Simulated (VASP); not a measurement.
# Al15CdN16 (a cell with a defect) in VASP: a series of runs

The runs below take Al15CdN16 (a cell with a defect) through single point, with PBE, r2SCAN.

Everything below comes from runs of VASP 6.6.1. Logs are shortened: lines on timing, memory, paths and dates and some standing lists are left out, and cuts for length are marked.

## (1) The cell of the first run

The cell holds a defect, 32 atoms: a = 6.260 Å, b = 6.260 Å, c = 10.035 Å, α = 90.00°, β = 90.00°, γ = 120.00°.

## (2) Single point, PBE

Input file INCAR:

```
SYSTEM = Al15CdN16
PREC = Accurate ; ENCUT = 520
EDIFF = 1E-6 ; ISMEAR = -1
SIGMA = 0.01 ; LREAL = Auto
LASPH = .TRUE. ; NELM = 100
ALGO = Normal ; ISIF = 2
LWAVE = .FALSE. ; LCHARG = .TRUE.
GGA = PE ; LELF = .TRUE.
LVHAR = .TRUE. ; NELECT = 138.0
NBANDS = 90
```

Input file KPOINTS:

```
Automatic mesh
0
Gamma
  1 1 1
  0.25 0.25 0.25
```

Input file POSCAR:

```
Al15CdN16
1.0
    6.2595139128      0.0000000578      0.0000000000
   -3.1297570064      5.4208980350      0.0000000000
    0.0000000000      0.0000000000     10.0348065929
Al Cd N
15 1 16
Direct
    0.3339787934      0.1647951300      0.2486976802
    0.3345817141      0.1641294430      0.7536058309
    0.1661664254      0.3323771602      0.9959565325
    0.3350514456      0.6676790156      0.2478639575
    0.1716870898      0.8363676455      0.4970329030
    0.3343940109      0.6681573713      0.7543362310
    0.1648925711      0.8320892257      1.0010529810
    0.8310821110      0.1636992335      0.2478543119
    0.6625278575      0.3271075913      0.4970567204
    0.8306536843      0.1643907768      0.7542799632
    0.6665369163      0.3336087428      1.0010020641
    0.8335451384      0.6651356032      0.2510188484
    0.6653173071      0.8335387248      0.4979032964
    0.8334448658      0.6653083536      0.7476561319
    0.6668519803      0.8316903797      1.0005030882
    0.1611884074      0.3376687462      0.5059578161
    0.3441806863      0.1547498769      0.4319085391
    0.1676659762      0.3308732567      0.1865260757
    0.3342209307      0.1643858793      0.9428354441
    0.1676509851      0.3311795979      0.7215041967
    0.3521155838      0.7026261836      0.4305556401
    0.1644708610      0.8293108817      0.1874261380
    0.3341109423      0.6720784905      0.9434458225
    0.1688656195      0.8315974495      0.6897521141
    0.7962822025      0.1466990868      0.4305299479
    0.6693578481      0.3341977782      0.1873443127
    0.8264314504      0.1643759166      0.9433178738
    0.6671281944      0.3297246969      0.6897270907
    0.8326415854      0.6661179321      0.4405050577
    0.6697924460      0.8288444604      0.1867232136
    0.8318406481      0.6666600163      0.9375096082
    0.6671050938      0.8313848003      0.6911009359
```

Potentials or basis: VASP PAW PBE potentials, release 64 (Al, Cd, N).

Command:

```
$ cat potpaw_PBE.64/Al/POTCAR potpaw_PBE.64/Cd/POTCAR potpaw_PBE.64/N/POTCAR > POTCAR
$ mpirun -np 1 vasp_std > vasp.out
```

OUTCAR:

```text
SYSTEM = Al15CdN16
   PREC = Accurate
   ENCUT = 520
   EDIFF = 1E-6
   ISMEAR = -1
   LREAL = Auto
   LASPH = .TRUE.
   NELM = 100
   ISIF = 2
   GGA = PE
   NELECT = 138.0

 ion  position               nearest neighbor table
   1  0.334  0.165  0.249-  17 1.84  18 1.91  26 1.92  22 1.92   5 3.06   9 3.06  11 3.07   7 3.07
                             8 3.12   4 3.12   3 3.12  12 3.13  12 3.13   4 3.14   8 3.14  16 3.19
   2  0.335  0.164  0.754-  20 1.84  19 1.90  24 1.91  28 1.91   3 3.04  11 3.07   7 3.07   6 3.10
                            10 3.10  16 3.12   5 3.13   9 3.13  14 3.13  14 3.13  10 3.16   6 3.16
   3  0.166  0.332  0.996-  19 1.90  18 1.91  23 1.92  27 1.92  10 3.03   6 3.03   2 3.04   8 3.11
                             4 3.11   1 3.12   7 3.13  11 3.13  15 3.13  15 3.13  11 3.13   7 3.13
   4  0.335  0.668  0.248-  21 1.84  22 1.90  30 1.92  18 1.93  15 3.07   7 3.07   5 3.08  13 3.08
                             8 3.10   3 3.11   1 3.12  12 3.13  12 3.13   1 3.14  16 3.15   8 3.15
   5  0.172  0.836  0.497-  21 1.83  17 1.85  29 1.92  24 1.93   1 3.06   9 3.07  12 3.07   4 3.08
                            16 3.09  13 3.10  14 3.11   2 3.13   6 3.14  13 3.16  16 3.17   9 3.19
   6  0.334  0.668  0.754-  20 1.86  24 1.90  23 1.90  32 1.91   3 3.03  15 3.06   7 3.07  16 3.07
                             2 3.10  10 3.11  14 3.13  14 3.13  13 3.14   5 3.14  10 3.15   2 3.16
   7  0.165  0.832  0.001-  22 1.87  23 1.88  19 1.89  31 1.91   6 3.07   2 3.07   4 3.07   1 3.07
                            12 3.09  14 3.11  15 3.12  11 3.12   3 3.13   3 3.13  11 3.14  15 3.14
   8  0.831  0.164  0.248-  25 1.84  26 1.90  30 1.92  18 1.93  15 3.07  11 3.07   9 3.08  13 3.08
                             4 3.10   3 3.11   1 3.12  12 3.13  12 3.13   1 3.14  16 3.15   4 3.15
   9  0.663  0.327  0.497-  25 1.84  17 1.85  29 1.92  28 1.93   1 3.06   5 3.07  12 3.07   8 3.08
[... 17 lines left out ...]
  19  0.334  0.164  0.943-  11 1.89   7 1.89   3 1.90   2 1.90
  20  0.168  0.331  0.722-   2 1.84   6 1.86  10 1.86  16 2.16
  21  0.352  0.703  0.431-  13 1.83   5 1.83   4 1.84  16 2.12
  22  0.164  0.829  0.187-   7 1.87   4 1.90  12 1.90   1 1.92
[... 8 lines left out ...]
  31  0.832  0.667  0.938-  15 1.90  14 1.91  11 1.91   7 1.91
  32  0.667  0.831  0.691-  14 1.89   6 1.91  10 1.91  13 1.94

  LATTYP: Found a hexagonal cell.
 ALAT       =     6.2595139128
 C/A-ratio  =     1.6031287306

  Lattice vectors:

 A1 = (   6.2595139128,   0.0000000578,   0.0000000000)
 A2 = (  -3.1297570064,   5.4208980350,   0.0000000000)
 A3 = (   0.0000000000,   0.0000000000,  10.0348065929)

Analysis of symmetry for initial positions (statically):
=====================================================================
 Subroutine PRICEL returns:
 Original cell was already a primitive cell.

 Routine SETGRP: Setting up the symmetry group for a
 hexagonal supercell.

 Subroutine GETGRP returns: Found  1 space group operations
 (whereof  1 operations were pure point group operations)
 out of a pool of 24 trial point group operations.

The static configuration has the point symmetry C_1 .

Analysis of symmetry for dynamics (positions and initial velocities):
=====================================================================
 Subroutine PRICEL returns:
 Original cell was already a primitive cell.

 Routine SETGRP: Setting up the symmetry group for a
 hexagonal supercell.

 Subroutine GETGRP returns: Found  1 space group operations
 (whereof  1 operations were pure point group operations)
 out of a pool of 24 trial point group operations.

The dynamic configuration has the point symmetry C_1 .

 Subroutine INISYM returns: Found  1 space group operations
 (whereof  1 operations are pure point group operations),
 and found     1 'primitive' translations

----------------------------------------------------------------------------------------

                                     Primitive cell

  volume of cell :     340.5029

  direct lattice vectors                    reciprocal lattice vectors
     6.259513913  0.000000058  0.000000000     0.159756813  0.092235641  0.000000000
    -3.129757006  5.420898035  0.000000000    -0.000000002  0.184471279  0.000000000
     0.000000000  0.000000000 10.034806593     0.000000000  0.000000000  0.099653141

  length of vectors
     6.259513913  6.259513913 10.034806593     0.184471279  0.184471279  0.099653141

  position of ions in fractional coordinates (direct lattice)
     0.333978793  0.164795130  0.248697680
     0.334581714  0.164129443  0.753605831
     0.166166425  0.332377160  0.995956533
     0.335051446  0.667679016  0.247863958
     0.171687090  0.836367645  0.497032903
     0.334394011  0.668157371  0.754336231
[... 24 lines left out ...]
     0.831840648  0.666660016  0.937509608
     0.667105094  0.831384800  0.691100936

  ion indices of the primitive-cell ions
   primitive index   ion index
                 1           1
                 2           2
                 3           3
                 4           4
                 5           5
                 6           6
[... 24 lines left out ...]
                31          31
                32          32

----------------------------------------------------------------------------------------

 KPOINTS: Automatic mesh

Automatic generation of k-mesh.
 Grid dimensions read from file:
 generate k-points for:    1    1    1

 Generating k-lattice:

  Cartesian coordinates                     Fractional coordinates (reciprocal lattice)
     0.159756813  0.092235641  0.000000000     1.000000000 -0.000000000  0.000000000
    -0.000000002  0.184471279  0.000000000     0.000000000  1.000000000  0.000000000
     0.000000000  0.000000000  0.099653141     0.000000000  0.000000000  1.000000000

  Length of vectors
     0.184471279  0.184471279  0.099653141

  Shift w.r.t. Gamma in fractional coordinates (k-lattice)
     0.250000000  0.250000000  0.250000000

 Subroutine IBZKPT returns following result:
 ===========================================

 Found      6 irreducible k-points:

 Following reciprocal coordinates:
            Coordinates               Weight
  0.250000  0.250000  0.250000      2.000000
 -0.250000  0.500000  0.250000      2.000000
  0.500000  0.250000  0.250000      2.000000
 -0.250000 -0.250000  0.250000      2.000000
  0.250000  0.500000  0.250000      2.000000
  0.500000 -0.250000  0.250000      2.000000
   k-points           NKPTS =      6   k-points in BZ     NKDIM =      6   number of bands    NBANDS=     90
   number of dos      NEDOS =    301   number of ions     NIONS =     32
   total plane-waves  NPLWV = 184320
   dimension x,y,z NGX =    48 NGY =   48 NGZ =   80
   dimension x,y,z NGXF=    96 NGYF=   96 NGZF=  160
   ions per type =              15   1  16
   NGX,Y,Z   is equivalent  to a cutoff of  12.75, 12.75, 13.25 a.u.
   NGXF,Y,Z  is equivalent  to a cutoff of  25.50, 25.50, 26.51 a.u.
 SYSTEM =  Al15CdN16
   PREC   = accura    normal or accurate (medium, high low for compatibility)
   ISTART =      0    job   : 0-new  1-cont  2-samecut
   ICHARG =      2    charge: 1-file 2-atom 10-const
   ISPIN  =      1    spin polarized calculation?
   LNONCOLLINEAR =      F non collinear calculations
   LSORBIT =      F    spin-orbit coupling
   LASPH  =      T    aspherical Exc in radial PAW
   ENCUT  =  520.0 eV  38.22 Ry    6.18 a.u.  11.64 11.64 18.66*2*pi/ulx,y,z
   NELM   =    100;   NELMIN=  2; NELMDL= -5     # of ELM steps
   EDIFF  = 0.1E-05   stopping-criterion for ELM
   LREAL  =      T    real-space projection
   EDIFFG = 0.1E-04   stopping-criterion for IOM
   NSW    =      0    number of steps for IOM
   IBRION =     -1    ionic relax: 0-MD 1-quasi-New 2-CG
   NFREE  =      0    steps in history (QN), initial steepest desc. (CG)
   ISIF   =      2    stress and relaxation
   ISYM   =      2    0-nonsym 1-usesym 2-fastsym
   POTIM  = 0.5000    time-step for ionic-motion
   TEBEG  =    0.0;   TEEND  =   0.0 temperature during run
   PSTRESS=    0.0 pullay stress
   NELECT =     138.0000    total number of electrons
   NUPDOWN=      -1.0000    fix difference up-down
   EMIN   =  10.00;   EMAX   =-10.00  energy-range for DOS
   EFERMI =   0.00;   METHOD = LEGACY
   ISMEAR =    -1;   SIGMA  =   0.01  broadening in eV -4-tet -1-fermi 0-gaus
   EFERMI_NEDOS =   21; number of points for ismear=-14 and -15
   IALGO  =     38    algorithm
   IMIX   =      4    mixing-type and parameters
     AMIX     =   0.40;   BMIX     =  1.00
     AMIX_MAG =   1.60;   BMIX_MAG =  1.00
  volume/ion in A,a.u.               =      10.64        71.81
  Fermi-wavevector in a.u.,A,eV,Ry     =   1.211512  2.289425 19.970092  1.467760
  Thomas-Fermi vector in A             =   2.347025
   LORBIT       =      0    0 simple, 1 ext, 2 COOP (PROOUT), +10 PAW based schemes
   GGA     = PE    functional components
   LHFCALC =     F    Hartree Fock is set to
   AEXX    =    0.0000 exact exchange contribution
   IVDW    =     0    specifies the selected vdW correction
   LEPSILON=     F    determine dielectric tensor
   LRPA    =     F    only Hartree local field effects (RPA)
 non-spin polarized calculation
  energy-cutoff  :      520.00
  volume of cell :      340.50
 maximum number of plane-waves:      9148
 NGX is ok and might be reduce to    48

 number of electron     138.0000006 magnetization

 Free energy of the ion-electron system (eV)
  ---------------------------------------------------
  ext. energy  EPLUGINS =         0.00000000
  ---------------------------------------------------
  free energy    TOTEN  =      -225.44799742 eV

  energy without entropy =     -225.44799742  energy(sigma->0) =     -225.44799742

 E-fermi :   6.7066     XC(G=0): -11.0035

 val. band max:        6.3962222321   @ k =   0.5000   0.2500   0.2500
 cond. band min:      11.1969381745   @ k =  -0.2500   0.5000   0.2500
 fundamental gap:      4.8007159424
 Fermi energy:         6.7066215751

 k-point     1 :       0.2500    0.2500    0.2500
  band No.  band energies     occupation
      1      -8.8387      2.00000
      2      -8.3431      2.00000
      3      -8.2317      2.00000
      4      -8.1772      2.00000
      5      -7.8287      2.00000
      6      -7.7195      2.00000
[... 493 lines left out ...]
     80      12.7739      0.00000
     81      12.9764      0.00000
 [bands above 81 left out]

------------------------ aborting loop because EDIFF is reached ----------------------------------------

  FORCE on cell =-STRESS in cart. coord.  units (eV):
  Direction    XX          YY          ZZ          XY          YZ          ZX
  --------------------------------------------------------------------------------------
  -------------------------------------------------------------------------------------
  Total       19.4193305     17.7108579     29.0321334     -1.4418781     -0.1491031      0.2276576
  in kB       91.3742822     83.3353617    136.6056546     -6.7845068     -0.7015787      1.0712032
  external PRESSURE =     103.7717662 kB  Pullay stress =       0.0000000 kB

 VOLUME and BASIS-vectors are now :
 -----------------------------------------------------------------------------
  energy-cutoff  :      520.00
  volume of cell :      340.50
      direct lattice vectors                 reciprocal lattice vectors
     6.259513913  0.000000058  0.000000000     0.159756813  0.092235641  0.000000000
    -3.129757006  5.420898035  0.000000000    -0.000000002  0.184471279  0.000000000
     0.000000000  0.000000000 10.034806593     0.000000000  0.000000000  0.099653141

 POSITION                                       TOTAL-FORCE (eV/Angst)
 -----------------------------------------------------------------------------------
      1.57478      0.89334      2.49563         0.102957     -0.062955     -0.000997
      1.58063      0.88973      7.56229         0.141843     -0.082174     -0.004083
     -0.00014      1.80178      9.99423        -0.115915      0.064973     -0.004060
      0.00759      3.61942      2.48727         0.109398     -0.056748      0.005057
     -1.54295      4.53386      4.98763        -0.107207      0.120867     -0.026376
      0.00197      3.62201      7.56962         0.104551     -0.081733      0.006979
[... 24 lines left out ...]
      3.12043      3.61390      9.40773         0.171551     -0.094125     -0.005394
      1.57372      4.50685      6.93506        -0.159086      0.109190     -0.108626
 -----------------------------------------------------------------------------------
    total drift:                                0.003690     -0.012059     -0.005759

  FREE ENERGIE OF THE ION-ELECTRON SYSTEM (eV)
  ---------------------------------------------------
  free  energy   TOTEN  =      -225.4479974156 eV

  energy  without entropy=     -225.4479974156  energy(sigma->0) =     -225.44799742
```

It took 6.2 min on 1 thread of Intel Xeon Platinum 8259CL at 2.50GHz (Skylake/Cascade Lake), shared host; peak memory 0.49 GiB.

What came out:

```
Free energy   : -225.4480 eV
Largest force : 0.420 eV/Å
```

Forces in eV/Å, atoms in the order of the input:
```
Al   0.103 -0.063 -0.001
Al   0.142 -0.082 -0.004
Al  -0.116  0.065 -0.004
Al   0.109 -0.057  0.005
Al  -0.107  0.121 -0.026
Al   0.105 -0.082  0.007
Al  -0.112  0.075 -0.001
Al   0.098 -0.071  0.003
Al  -0.161  0.032 -0.030
Al   0.122 -0.069  0.002
Al  -0.127  0.064 -0.002
Al   0.096 -0.057  0.005
Al  -0.071  0.032  0.059
Al   0.129 -0.085  0.006
Al  -0.108  0.063  0.013
Cd   0.053 -0.027  0.015
N    0.362 -0.212  0.024
N   -0.181  0.114  0.007
N    0.190 -0.111  0.047
N   -0.215  0.120  0.096
N   -0.084 -0.099 -0.061
N   -0.168  0.109 -0.011
N    0.181 -0.107 -0.038
N   -0.156  0.092  0.044
N    0.038  0.123 -0.056
N   -0.172  0.092  0.000
N    0.191 -0.100 -0.022
N   -0.163  0.103  0.049
N    0.157 -0.088 -0.001
N   -0.149  0.091 -0.011
N    0.172 -0.094 -0.005
N   -0.159  0.109 -0.109
```

Caveat: the k points lie up to 0.58 Å⁻¹ apart; the cell carries a net charge on a neutralising background, which shifts energy and pressure; the cell is charged against a uniform background, so pressure and absolute levels hang on convention.

## (3) Single point, PBE

Input file INCAR:

```
PREC = Accurate
ENCUT = 520
EDIFF = 1E-6
ISMEAR = -1
SIGMA = 0.01
LREAL = Auto
LASPH = T
NELM = 100
ALGO = Normal
ISIF = 2
LWAVE = F
LCHARG = F
GGA = PE
NBANDS = 90
NELECT = 136.0
```

KPOINTS is that of step 2.

Input file POSCAR:

```
Al15CdN16
1.0
    6.2595139128      0.0000000578      0.0000000000
   -3.1297570064      5.4208980350      0.0000000000
    0.0000000000      0.0000000000     10.0348065929
Al Cd N
15 1 16
Direct
    0.3355182113      0.1621615939      0.2444304888
    0.3343471824      0.1621384222      0.7534596487
    0.1636024066      0.3323923282      1.0001439504
    0.3390916439      0.6685247006      0.2444572899
    0.1660482158      0.8324239731      0.5020025635
    0.3367384014      0.6738507557      0.7549182463
    0.1617474123      0.8291543653      0.9997085713
    0.8269900161      0.1575764700      0.2452311114
    0.6673693482      0.3331644737      0.5023964258
    0.8230562263      0.1602880284      0.7551385250
    0.6652239513      0.3338694573      1.0003132863
    0.8343377301      0.6627954615      0.2498311131
    0.6709249883      0.8278019854      0.5039473130
    0.8325430387      0.6641010410      0.7514825160
    0.6667958981      0.8290763685      0.9998975744
    0.1601505708      0.3394452668      0.4969396857
    0.3478074521      0.1534030331      0.4318519098
    0.1664997638      0.3289423084      0.1920888652
    0.3287755018      0.1653179329      0.9425964056
    0.1639415363      0.3330472701      0.7136251929
    0.3610942566      0.7090925730      0.4326958122
    0.1668032374      0.8282211936      0.1878478586
    0.3316255031      0.6677697816      0.9430531674
    0.1672699124      0.8316465605      0.6908041394
    0.7888575178      0.1368778572      0.4331317337
    0.6693178173      0.3310535159      0.1881408306
    0.8279078749      0.1648754163      0.9437680309
    0.6655813815      0.3298461675      0.6910957442
    0.8353150488      0.6639867289      0.4406883136
    0.6704918860      0.8258600713      0.1869593141
    0.8305945190      0.6647453329      0.9392094270
    0.6671157723      0.8298324654      0.6927222438
```

Potentials or basis: VASP PAW PBE potentials, release 64 (Al, Cd, N).

Command:

```
$ cat potpaw_PBE.64/Al/POTCAR potpaw_PBE.64/Cd/POTCAR potpaw_PBE.64/N/POTCAR > POTCAR
$ mpirun -np 1 vasp_std > vasp.out
```

It took 8.5 min on 1 thread of Intel Xeon Platinum 8259CL at 2.50GHz (Skylake/Cascade Lake), shared host; peak memory 0.49 GiB.

It converged, with:

| Quantity | Value |
| --- | --- |
| Free energy | -237.4085 eV |
| Largest force | 0.486 eV/Å |

Forces on the atoms (eV/Å):
```
Al   0.136 -0.115  0.029
Al   0.075 -0.021  0.011
Al  -0.098  0.016 -0.026
Al  -0.042 -0.005 -0.037
Al   0.016  0.313 -0.050
Al   0.058 -0.101  0.000
Al  -0.151  0.128  0.082
Al   0.065 -0.003 -0.141
Al  -0.282 -0.125 -0.031
Al   0.126 -0.006  0.057
Al  -0.112  0.055 -0.005
Al   0.219 -0.070 -0.090
Al   0.149 -0.159  0.292
Al   0.153 -0.074  0.044
Al  -0.080  0.090 -0.048
Cd   0.223 -0.180  0.146
N    0.354 -0.297  0.152
N   -0.196  0.146  0.035
N    0.238 -0.063  0.034
N   -0.043 -0.003  0.053
N   -0.313  0.036 -0.212
N   -0.195  0.034  0.035
N    0.177 -0.135  0.030
N   -0.157  0.064  0.007
N   -0.154  0.338 -0.202
N   -0.169  0.105  0.015
N    0.203 -0.113 -0.061
N   -0.157  0.090 -0.009
N    0.121 -0.082 -0.018
N   -0.178  0.126  0.062
N    0.170 -0.093 -0.032
N   -0.154  0.104 -0.126
```

Levels at points of the mesh, in eV from the Fermi level:
| k point | band 66 | band 67 | band 68 | band 69 | band 70 | band 71 |
| --- | --- | --- | --- | --- | --- | --- |
| (0.25, 0.25, 0.25) | -0.62 | -0.39 | -0.01 | 0.01 | 5.50 | 5.67 |

Caveat: the k points lie up to 0.58 Å⁻¹ apart; the cell carries a net charge on a neutralising background, which shifts energy and pressure; the cell is charged against a uniform background, so pressure and absolute levels hang on convention.

(Part 1 of 3 ends here.)
